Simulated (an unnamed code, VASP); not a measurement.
**ZrC in VASP and in the unnamed code**

Contents of INCAR:

```
SYSTEM = ZrC
ALGO = Normal
EDIFF = 1E-6
ENCUT = 600
GGA = PE
GGA_COMPAT = .False.
ISIF = 2
ISMEAR = -1
LASPH = .True.
LCHARG = .False.
LREAL = .False.
LWAVE = .False.
NBANDS = 15
NELM = 120
PREC = Accurate
SIGMA = 0.04
```

Contents of KPOINTS:

```
k-points
0
Gamma
  5 5 5
  0 0 0
```

File POSCAR:

```
ZrC
1.0
    0.0000000000      2.3650000000      2.3650000000
    2.3650000000      0.0000000000      2.3650000000
    2.3650000000      2.3650000000      0.0000000000
Zr C
1 1
Direct
    0.5000000000      0.5000000000      0.5000000000
    0.0000000000      0.0000000000      0.0000000000
```

input.yaml

```yaml
crystal:
  lattice:
    - [0.0, 2.365, 2.365]
    - [2.365, 0.0, 2.365]
    - [2.365, 2.365, 0.0]
  atoms:
    - { symbol: Zr, position: [0.5, 0.5, 0.5] }
    - { symbol: C, position: [0.0, 0.0, 0.0] }
kpoints:
  mp_grid: { grid: [5, 5, 5] }
scf:
  occupations: { method: fermi_dirac, width: 0.04 }
hamiltonian:
  xc: pbe
  pseudopotentials: { kind: all_electron, lapw: { basis_error: 0.004 } }
output:
  forces: true
  stress: true
  eigenvalues: true
```

Alike in both runs: task single point; functional PBE; k mesh 5 × 5 × 5; occupations fermi-dirac, width 0.04 eV; no spin polarisation.

|  | VASP | unnamed code |
| --- | --- | --- |
| version | VASP 6.6.1 | unnamed code |
| potentials or method | VASP PAW PBE potentials, release 64 (Zr_sv, C), cutoff 600 eV | all-electron LAPW, scalar-relativistic |

```tsv
	VASP	unnamed code	unnamed code less VASP
gap on the k mesh at the Fermi level (eV)	none	none	-
pressure (GPa)	-2.7	-2.8	-0.10
```

A gap of «none» marks a metal or a gap that the smearing closes. The unnamed code ran all-electron here, and VASP with PAW potentials.

The k mesh is coarse, so the values compare programs but aren't converged. Noted on the unnamed code's run: the k mesh is thin for a metal, which can move the energy by tens of meV per atom.

Cost of the runs:

- unnamed code: 0.66 s of wall time on 1 thread of an AMD EPYC 9R45 (Zen 5), started by `dft run input.yaml --threads 1 --pin off --max-ram 3072MiB --backend cpu --events-out ev --progress --plain --runs-dir out`.

Each time is that of a single run on a host shared with other jobs, which can slow it. A run may also have computed things that aren't shown. The unnamed code was a development build. These times show the scale of the cost.
